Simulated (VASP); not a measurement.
Here is a VASP 6.6.1 calculation.

POSCAR

```
ZrBiN
1.0
    4.0875189949      0.0000000000      0.0000000000
    0.0000000000      4.0875189949      0.0000000000
    0.0000000000      0.0000000000      6.9692866661
Zr Bi N
2 2 2
Direct
    0.5000000000      0.0000000000      0.1139824470
    0.0000000000      0.5000000000      0.8860175530
    0.5000000000      0.0000000000      0.5795086364
    0.0000000000      0.5000000000      0.4204913636
    0.0000000000      0.0000000000      0.0000000000
    0.5000000000      0.5000000000      0.0000000000
```

The input INCAR.step1:

```
ALGO = Normal ; EDIFF = 1E-4
ENCUT = 520 ; GGA = PE
ISMEAR = 0 ; LASPH = True
LCHARG = False ; LREAL = False
LWAVE = True ; NBANDS = 41
NELM = 80 ; PREC = Accurate
SIGMA = 0.1
```

The input INCAR.step2:

```
ALGO = Normal ; EDIFF = 1E-7
ENCUT = 520 ; ISIF = 2
ISMEAR = 0 ; ISTART = 1
LASPH = True ; LCHARG = False
LMIXTAU = True ; LREAL = False
LWAVE = False ; METAGGA = R2SCAN
NBANDS = 41 ; NELM = 80
PREC = Accurate ; SIGMA = 0.1
```

The input KPOINTS:

```
k-points
0
Gamma
  10 10 6
```

Potentials or basis: VASP PAW PBE potentials, release 64 (Zr_sv, Bi_d, N).

The run is started by

```sh
$ cat potpaw_PBE.64/Zr_sv/POTCAR potpaw_PBE.64/Bi_d/POTCAR potpaw_PBE.64/N/POTCAR > POTCAR
$ cp INCAR.step1 INCAR
$ mpirun -np 1 vasp_std > vasp.out
$ cp INCAR.step2 INCAR
$ mpirun -np 1 vasp_std > vasp.out
```

Task: What does it give for the band gap on the k mesh?

Result: Zero (bands 32 and 33 overlap by 1.09 eV).

Task: Estimate the largest force.

Result: 0.036 eV/Å.

Forces on the atoms (eV/Å):
```
Zr   0.000  0.000  0.036
Zr   0.000  0.000 -0.036
Bi   0.000  0.000  0.001
Bi   0.000  0.000 -0.001
N    0.000  0.000  0.000
N    0.000  0.000  0.000
```

Caveat: the PAW data sets were made with another functional, which shifts forces and pressure a little; spin-orbit coupling is left out, which moves the levels of the heavy elements.

Timing: the r2SCAN single point behind this (6 atoms in its input) took 28 min on one MPI rank of AMD EPYC (Zen 3). The host was shared with other jobs, which can slow a run.
